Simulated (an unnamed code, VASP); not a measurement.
# Pt: VASP beside the unnamed code

```
Pt
1.0
     0.00000    1.99282    1.99282
     1.99282    0.00000    1.99282
     1.99282    1.99282    0.00000
Pt
1
Direct
  0.00000 0.00000 0.00000
```

Alike in both runs: task single point; functional revPBE; k mesh 22 × 22 × 22; occupations fermi-dirac, width 0.05 eV; collinear spin.

|  | VASP | unnamed code |
| --- | --- | --- |
| version | VASP 6.6.1 | unnamed code |
| potentials or method | VASP PAW PBE potentials, release 64 (Pt) | plane waves (420 eV) with PAW, scalar-relativistic |
| plane-wave cutoff (eV) | 520 | 420 |
| valence electrons in the cell | 10 | 18 |

```tsv
	VASP	unnamed code	unnamed code less VASP
net moment per atom (μB)	0.00	0.00	0.000
```

VASP's potentials were made for PBE, not for revPBE. With one functional, cell and mesh, what is left measures potentials, basis and numerics. VASP's potentials hold 10 valence electrons a cell and the unnamed code's 18, so a difference there can come from the potentials and not from the codes. The unnamed code's warnings: seeded moment not kept.

Spin-orbit coupling is off throughout.
